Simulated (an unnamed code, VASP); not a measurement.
C in VASP and in the unnamed code

```
CELL_PARAMETERS angstrom
2.45581 0.00000 0.00000
-1.22790 2.12679 0.00000
0.31664 0.00000 7.03642
ATOMIC_POSITIONS crystal
C 0.00000 0.00000 0.25000
C 0.00000 0.00000 0.75000
C 0.33333 0.66667 0.25000
C 0.66667 0.33333 0.75000
```

Change from the starting cell: shear of c along a, cell held, atoms relaxed: +4.5 %.

Alike in both runs: functional r2SCAN; k mesh 24 × 24 × 8; occupations gaussian, width 0.1 eV; no spin polarisation.

The unnamed code relaxed the structure, and its values are those at the end. VASP's run is a single point on that final structure, the one shown.

|  | VASP | unnamed code |
| --- | --- | --- |
| version | VASP 6.6.1 | unnamed code |
| potentials or method | VASP PAW PBE potentials, release 64 (C) | scalar-relativistic, plane waves, PAW |
| plane-wave cutoff (eV) | 520 | 500 |
| valence electrons in the cell | 16 | 16 |

```tsv
	VASP	unnamed code	unnamed code less VASP
gap on the k mesh at the Fermi level (eV)	none	none	-
pressure (GPa)	0.7	0.0	-0.64
```

VASP's potentials were made for PBE, not for r2SCAN. A gap of «none» marks a metal or a gap that the smearing closes. With one functional, cell and mesh, what is left measures potentials, basis and numerics. The unnamed code's warnings: stress scf threshold loose.

How long it took:

|  | VASP | unnamed code |
| --- | --- | --- |
| wall time | not given | 44 s |
| run on | 1 core | 1 thread |
| processor | virtual AMD Turin | AMD EPYC 9R45 (Zen 5) |
| launch command | `mpirun -np 1 vasp_std > vasp.out` | `dft run input.yaml --threads 1 --pin off --max-ram 2560MiB --backend cpu --events-out ev --progress --plain --runs-dir out` |

Each time is that of a single run on a host shared with other jobs, which can slow it. The unnamed code's time covers its whole relaxation, of 2 steps. The unnamed code was a development build.
